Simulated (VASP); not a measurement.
# TbHgB4 (Immm) in VASP: further runs

TbHgB4 is run at these levels: PBE; tasks: single point.

Everything below comes from runs of VASP 6.6.1. Logs are shortened: lines on timing, memory, paths and dates and some standing lists are left out, and cuts for length are marked.

## 1. The cell of the first run

It takes space group Immm (No. 71, orthorhombic). The conventional cell has a = 3.226 Å, b = 5.320 Å, c = 8.347 Å, α = 90.00°, β = 90.00°, γ = 90.00°. Within 3.6 Å of Tb (site symmetry mmm) lie 12 B at 2.71 to 2.79 Å and 4 Hg at 3.11 Å and 2 Tb at 3.23 Å. Within 2.4 Å of B (site symmetry m) lie 3 B at 1.79 to 1.95 Å. Hg (site symmetry mmm) has 12 B at 2.58 to 2.92 Å and 4 Tb at 3.11 Å and 2 Hg at 3.23 Å within 3.4 Å.

The cell was generated, and may not be a known phase.

## 2. Single point, PBE

Contents of INCAR:

```
SYSTEM = TbHgB4
ALGO = Normal
EDIFF = 1E-6
ENCUT = 500
GGA = PE
GGA_COMPAT = .FALSE.
ISIF = 2
ISMEAR = 0
LASPH = .TRUE.
LCHARG = .FALSE.
LMAXMIX = 6
LREAL = .FALSE.
LWAVE = .FALSE.
NBANDS = 26
NELM = 200
PREC = Accurate
SIGMA = 0.1
```

Contents of KPOINTS:

```
k-points
0
G
  6 6 6
  0 0 0
```

Contents of POSCAR:

```
TbHgB4
1.0
   -1.6128201900      2.6601366770      4.1735449454
    1.6128201900     -2.6601366770      4.1735449454
    1.6128201900      2.6601366770     -4.1735449454
Tb B Hg
1 4 1
Direct
    0.5000000000      0.5000000000      0.0000000000
    0.0838416443      0.7667553834      0.3170862609
    0.4496691226      0.7667553834      0.6829137391
    0.9161583557      0.2332446166      0.6829137391
    0.5503308774      0.2332446166      0.3170862609
    0.0000000000      0.0000000000      0.0000000000
```

Potentials or basis: VASP PAW PBE potentials, release 64 (Tb_3, B, Hg), 4f in core.

Run with:

```console
$ cat potpaw_PBE.64/Tb_3/POTCAR potpaw_PBE.64/B/POTCAR potpaw_PBE.64/Hg/POTCAR > POTCAR
$ mpirun -np 1 vasp_std > vasp.out
```

OUTCAR:

```text
SYSTEM = TbHgB4
   EDIFF = 1E-6
   ENCUT = 500
   GGA = PE
   ISIF = 2
   ISMEAR = 0
   LASPH = .TRUE.
   LREAL = .FALSE.
   NELM = 200
   PREC = Accurate

 ion  position               nearest neighbor table
   1  0.500  0.500  0.000-   3 2.71   5 2.71   5 2.71   3 2.71   2 2.71   4 2.71   4 2.71   2 2.71
                             2 2.79   4 2.79   3 2.79   5 2.79   6 3.11   6 3.11   6 3.11   6 3.11
   2  0.084  0.767  0.317-   4 1.79   4 1.79   3 1.95   6 2.58   1 2.71   1 2.71   1 2.79   6 2.92
                             6 2.92
   3  0.450  0.767  0.683-   5 1.79   5 1.79   2 1.95   6 2.58   1 2.71   1 2.71   1 2.79   6 2.92
                             6 2.92
   4  0.916  0.233  0.683-   2 1.79   2 1.79   5 1.95   6 2.58   1 2.71   1 2.71   1 2.79   6 2.92
                             6 2.92
   5  0.550  0.233  0.317-   3 1.79   3 1.79   4 1.95   6 2.58   1 2.71   1 2.71   1 2.79   6 2.92
                             6 2.92
   6  0.000  0.000  0.000-   5 2.58   3 2.58   4 2.58   2 2.58   2 2.92   4 2.92   4 2.92   2 2.92
                             5 2.92   3 2.92   3 2.92   5 2.92   1 3.11   1 3.11   1 3.11   1 3.11

  LATTYP: Found a body centered orthorhombic cell.
 ALAT       =     3.2256403800
 B/A-ratio  =     1.6493696529
 C/A-ratio  =     2.5877310882

  Lattice vectors:

 A1 = (  -1.6128201900,   2.6601366770,   4.1735449454)
 A2 = (   1.6128201900,  -2.6601366770,   4.1735449454)
 A3 = (   1.6128201900,   2.6601366770,  -4.1735449454)

Analysis of symmetry for initial positions (statically):
=====================================================================
 Subroutine PRICEL returns:
 Original cell was already a primitive cell.

 Routine SETGRP: Setting up the symmetry group for a
 body centered orthorhombic supercell.

 Subroutine GETGRP returns: Found  8 space group operations
 (whereof  8 operations were pure point group operations)
 out of a pool of  8 trial point group operations.

The static configuration has the point symmetry D_2h.

Analysis of symmetry for dynamics (positions and initial velocities):
=====================================================================
 Subroutine PRICEL returns:
 Original cell was already a primitive cell.

 Routine SETGRP: Setting up the symmetry group for a
 body centered orthorhombic supercell.

 Subroutine GETGRP returns: Found  8 space group operations
 (whereof  8 operations were pure point group operations)
 out of a pool of  8 trial point group operations.

The dynamic configuration has the point symmetry D_2h.

 Subroutine INISYM returns: Found  8 space group operations
 (whereof  8 operations are pure point group operations),
[... 104 lines left out ...]
   EDIFF  = 0.1E-05   stopping-criterion for ELM
   LREAL  =      F    real-space projection
   EDIFFG = 0.1E-04   stopping-criterion for IOM
   NSW    =      0    number of steps for IOM
   IBRION =     -1    ionic relax: 0-MD 1-quasi-New 2-CG
   NFREE  =      0    steps in history (QN), initial steepest desc. (CG)
   ISIF   =      2    stress and relaxation
   ISYM   =      2    0-nonsym 1-usesym 2-fastsym
   POTIM  = 0.5000    time-step for ionic-motion
   TEBEG  =    0.0;   TEEND  =   0.0 temperature during run
   PSTRESS=    0.0 pullay stress
   NELECT =      33.0000    total number of electrons
   NUPDOWN=      -1.0000    fix difference up-down
   EMIN   =  10.00;   EMAX   =-10.00  energy-range for DOS
   EFERMI =   0.00;   METHOD = LEGACY
   ISMEAR =     0;   SIGMA  =   0.10  broadening in eV -4-tet -1-fermi 0-gaus
   EFERMI_NEDOS =   21; number of points for ismear=-14 and -15
   IALGO  =     38    algorithm
   IMIX   =      4    mixing-type and parameters
     AMIX     =   0.40;   BMIX     =  1.00
     AMIX_MAG =   1.60;   BMIX_MAG =  1.00
  volume/ion in A,a.u.               =      11.94        80.56
  Fermi-wavevector in a.u.,A,eV,Ry     =   1.264429  2.389425 21.752735  1.598781
  Thomas-Fermi vector in A             =   2.397735
   LORBIT       =      0    0 simple, 1 ext, 2 COOP (PROOUT), +10 PAW based schemes
   GGA     = PE    functional components
   LHFCALC =     F    Hartree Fock is set to
   AEXX    =    0.0000 exact exchange contribution
   IVDW    =     0    specifies the selected vdW correction
   LEPSILON=     F    determine dielectric tensor
   LRPA    =     F    only Hartree local field effects (RPA)
 non-spin polarized calculation
 Gauss-broadening in eV      SIGMA  =   0.10
  energy-cutoff  :      500.00
  volume of cell :       71.62
 maximum number of plane-waves:      1834
 NGX is ok and might be reduce to    40
   NGX = 19   NGY = 19   NGZ = 19

 number of electron      33.0000001 magnetization

 Free energy of the ion-electron system (eV)
  ---------------------------------------------------
  ext. energy  EPLUGINS =         0.00000000
  ---------------------------------------------------
  free energy    TOTEN  =       -31.49285988 eV

  energy without entropy =      -31.48107467  energy(sigma->0) =      -31.48696728

 E-fermi :   5.0417     XC(G=0): -11.7607

 val. band max:        5.0414798932   @ k =  -0.1667   0.3333  -0.0000
 cond. band min:       5.0478772081   @ k =   0.5000   0.3333  -0.0000
 fundamental gap:      0.0063973149
 Fermi energy:         5.0416838354

 k-point     1 :       0.0000    0.0000    0.0000
  band No.  band energies     occupation
      1     -16.7456      2.00000
      2     -16.6110      2.00000
      3     -16.1101      2.00000
      4      -6.8563      2.00000
      5      -4.2021      2.00000
      6      -2.9862      2.00000
[... 685 lines left out ...]
     25      12.7999      0.00000
     26      13.2331      0.00000

 [... further k-points ...]
[... 5 lines left out ...]
  --------------------------------------------------------------------------------------
  -------------------------------------------------------------------------------------
  Total       -0.0366194      0.2392677      0.9236738      0.0000000      0.0000000      0.0000000
  in kB       -0.8191568      5.3522895     20.6620884      0.0000000      0.0000000      0.0000000
  external PRESSURE =       8.3984070 kB  Pullay stress =       0.0000000 kB

 VOLUME and BASIS-vectors are now :
 -----------------------------------------------------------------------------
  energy-cutoff  :      500.00
  volume of cell :       71.62
      direct lattice vectors                 reciprocal lattice vectors
    -1.612820190  2.660136677  4.173544945     0.000000000  0.187960267  0.119802232
     1.612820190 -2.660136677  4.173544945     0.310015960  0.000000000  0.119802232
     1.612820190  2.660136677 -4.173544945     0.310015960  0.187960267  0.000000000

 POSITION                                       TOTAL-FORCE (eV/Angst)
 -----------------------------------------------------------------------------------
      0.00000      0.00000      4.17354        -0.000000      0.000000      0.000000
      1.61282     -0.97315      2.22663         0.000000      0.086424      0.080433
      1.61282      0.97315      2.22663        -0.000000     -0.086424      0.080433
      0.00000      3.63329      1.94691        -0.000000     -0.086424     -0.080433
      0.00000      1.68699      1.94691        -0.000000      0.086424     -0.080433
      0.00000      0.00000      0.00000        -0.000000      0.000000      0.000000
 -----------------------------------------------------------------------------------
    total drift:                                0.000000     -0.000000      0.000000

  FREE ENERGIE OF THE ION-ELECTRON SYSTEM (eV)
  ---------------------------------------------------
  free  energy   TOTEN  =       -31.4928598836 eV

  energy  without entropy=      -31.4810746688  energy(sigma->0) =      -31.48696728
```

stdout:

```text
POSCAR found type information on POSCAR TbB Hg
 POSCAR found :  3 types and       6 ions
 scaLAPACK will be used
 LDA part: xc-table for (Slater+PW92), standard interpolation
 POSCAR, INCAR and KPOINTS ok, starting setup
 FFT: planning ... GRIDC
 FFT: planning ... GRID_SOFT
 FFT: planning ... GRID
 WAVECAR not read
 entering main loop
```

It took 71 s on 1 thread of Intel Xeon Platinum 8559C (Emerald Rapids), shared host; peak memory 0.29 GiB.

What came out:

| Quantity | Value |
| --- | --- |
| Free energy | -31.4929 eV |
| Pressure | 0.8 GPa |
| Largest force | 0.118 eV/Å |
| Band gap on the k mesh | zero (an odd number of electrons rules out a gap without spin polarisation) |

Forces on the atoms (eV/Å):
```
Tb   0.000  0.000  0.000
B    0.000  0.086  0.080
B    0.000 -0.086  0.080
B    0.000 -0.086 -0.080
B    0.000  0.086 -0.080
Hg   0.000  0.000  0.000
```

Stress tensor (GPa, compression positive):
```
-0.08  0.00  0.00
 0.00  0.54  0.00
 0.00  0.00  2.07
```

Levels at points of the mesh, in eV from the Fermi level:
| k point | band 13 | band 14 | band 15 | band 16 | band 17 | band 18 | band 19 | band 20 | band 21 | band 22 |
| --- | --- | --- | --- | --- | --- | --- | --- | --- | --- | --- |
| (0.00, 0.00, 0.00) | -3.13 | -2.38 | -2.14 | -1.34 | -0.44 | 2.72 | 4.43 | 5.65 | 5.68 | 5.76 |
| (0.50, 0.00, 0.00) | -2.81 | -2.02 | -1.64 | -1.20 | -0.14 | 2.36 | 2.53 | 4.02 | 4.90 | 5.24 |
| (0.00, 0.50, 0.00) | -3.97 | -3.17 | -3.04 | -1.82 | -1.64 | 2.06 | 3.22 | 3.77 | 4.51 | 5.49 |
| (0.50, 0.50, 0.00) | -2.68 | -2.57 | -1.93 | -1.26 | 0.83 | 1.50 | 3.01 | 3.17 | 4.08 | 5.36 |
| (0.50, 0.50, 0.50) | -2.37 | -0.98 | -0.37 | 0.47 | 1.14 | 2.63 | 3.52 | 3.62 | 3.68 | 5.15 |

Caveat: spin-orbit coupling is left out, which moves the levels of the heavy elements; the 4f electrons are frozen in the core, so they carry no moment and show no levels; an odd number of electrons without spin polarisation forces a metal; a magnetic or distorted state may lie lower. Spin polarisation is off, so any magnetic state and its effect on volume and gap are missing.

## 3. Single point, PBE

This run uses another cell than the first one, of 12.53 Å³/atom.

Contents of INCAR:

```
SYSTEM = TbHgB4
ALGO     = Normal         ! electronic algorithm
EDIFF    = 1E-6           ! SCF threshold, eV
ENCUT    = 500            ! plane-wave cutoff, eV
GGA      = PE             ! functional
GGA_COMPAT= .False.      
ISIF     = 2              ! what is computed and relaxed
ISMEAR   = 0              ! smearing method
LASPH    = .True.         ! aspherical terms in the spheres
LCHARG   = .False.        ! write CHGCAR
LMAXMIX  = 6              ! l up to which the mixer works
LREAL    = .False.        ! projectors in reciprocal space
LWAVE    = .False.        ! write WAVECAR
NBANDS   = 26             ! bands
NELM     = 200            ! most SCF steps
PREC     = Accurate       ! precision mode
SIGMA    = 0.1            ! smearing width, eV
```

Contents of KPOINTS:

```
k-points
0
Gamma
  6 6 6
  0 0 0
```

Contents of POSCAR:

```
TbHgB4
1.0
   -1.5679897593      2.8608600134      4.1884534611
    1.5679897593     -2.8608600134      4.1884534611
    1.5679897593      2.8608600134     -4.1884534611
Tb B Hg
1 4 1
Direct
    0.0000000000      0.5000000000      0.5000000000
    0.5833061445      0.7521391479      0.8311669965
    0.9209721514      0.7521391479      0.1688330035
    0.4166938555      0.2478608521      0.1688330035
    0.0790278486      0.2478608521      0.8311669965
    0.5000000000      0.5000000000      0.0000000000
```

Potentials or basis: VASP PAW PBE potentials, release 64 (Tb_3, B, Hg), 4f in core.

Run with:

```console
$ cat potpaw_PBE.64/Tb_3/POTCAR potpaw_PBE.64/B/POTCAR potpaw_PBE.64/Hg/POTCAR > POTCAR
$ mpirun -np 1 vasp_std > vasp.out
```

Wall time 81 s (1 thread of Intel Xeon Platinum 8559C (Emerald Rapids), shared host); peak memory 0.29 GiB.

It converged, with:

* Free energy: -30.8537 eV
* Pressure: 0.8 GPa
* Largest force: 0.114 eV/Å
* Band gap on the k mesh: zero (an odd number of electrons rules out a gap without spin polarisation)

Forces in eV/Å, atoms in the order of the input:
```
Tb   0.000  0.000  0.000
B    0.000 -0.112 -0.021
B    0.000  0.112 -0.021
B    0.000  0.112  0.021
B    0.000 -0.112  0.021
Hg   0.000  0.000  0.000
```

Stress tensor (GPa, compression positive):
```
0.52 0.00 0.00
0.00 1.04 0.00
0.00 0.00 0.85
```

Levels at points of the mesh, in eV from the Fermi level:
| k point | band 13 | band 14 | band 15 | band 16 | band 17 | band 18 | band 19 | band 20 | band 21 | band 22 |
| --- | --- | --- | --- | --- | --- | --- | --- | --- | --- | --- |
| (0.00, 0.00, 0.00) | -2.68 | -2.02 | -1.17 | -1.07 | 0.59 | 1.30 | 5.40 | 5.45 | 5.94 | 5.97 |
| (0.50, 0.00, 0.00) | -3.61 | -2.08 | -0.83 | -0.12 | -0.07 | 1.18 | 3.35 | 4.74 | 5.03 | 5.85 |
| (0.00, 0.50, 0.00) | -3.43 | -3.42 | -3.19 | -1.00 | 0.05 | 1.68 | 2.76 | 3.67 | 4.64 | 5.66 |
| (0.50, 0.50, 0.00) | -2.60 | -2.22 | -2.03 | -1.39 | -1.23 | 0.67 | 3.20 | 3.48 | 4.92 | 5.15 |
| (0.50, 0.50, 0.50) | -1.17 | -0.74 | 0.06 | 0.46 | 0.72 | 2.07 | 3.94 | 4.13 | 4.17 | 5.38 |

Caveat: spin-orbit coupling is left out, which moves the levels of the heavy elements; the 4f electrons are frozen in the core, so they carry no moment and show no levels; an odd number of electrons without spin polarisation forces a metal; a magnetic or distorted state may lie lower.
